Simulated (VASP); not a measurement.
Wanted: the native input for a VASP 6.6.1 run.

```
Task                   : single point
Functional             : PBE
Potentials or basis    : VASP PAW PBE potentials, release 64 (C, Sr_sv)
Cutoff                 : 600 eV
k mesh                 : 4 × 4 × 4
Occupations            : gaussian, width 0.05 eV
Spin                   : no spin polarisation
Dipole correction      : no
Further INCAR settings : ALGO = Normal; EDIFF = 1e-06; NBANDS = 19
```

The structure of Sr2C lies in POSCAR:

```
Sr2C
1.0
    0.0000000000      3.4125677992      3.4125677992
    3.4125677992      0.0000000000      3.4125677992
    3.4125677992      3.4125677992      0.0000000000
C Sr
1 2
Direct
    0.0000000000      0.0000000000      0.0000000000
    0.2500000000      0.2500000000      0.2500000000
    0.7500000000      0.7500000000      0.7500000000
```

One way to write it, as run:

INCAR

```
  ALGO = Normal
  EDIFF = 1E-6
  ENCUT = 600
  GGA = PE
  GGA_COMPAT = F
  ISIF = 2
  ISMEAR = 0
  LASPH = T
  LCHARG = F
  LREAL = F
  LWAVE = F
  NBANDS = 19
  NELM = 120
  PREC = Accurate
  SIGMA = 0.05
```

KPOINTS

```
k-points
0
Gamma
  4 4 4
```

Potentials or basis: VASP PAW PBE potentials, release 64 (C, Sr_sv).

Run with:

```sh
$ cat potpaw_PBE.64/C/POTCAR potpaw_PBE.64/Sr_sv/POTCAR > POTCAR
$ mpirun -np 1 vasp_std > vasp.out
```

Results of the run:

The pressure is -1.0 GPa and the band gap on the k mesh is zero (bands 12 and 13 overlap by 0.19 eV).

Caveat: the k points lie up to 0.40 Å⁻¹ apart.

Run time: 17 s on 1 thread of Intel Xeon 8481C (shared host), peak memory 0.23 GiB.
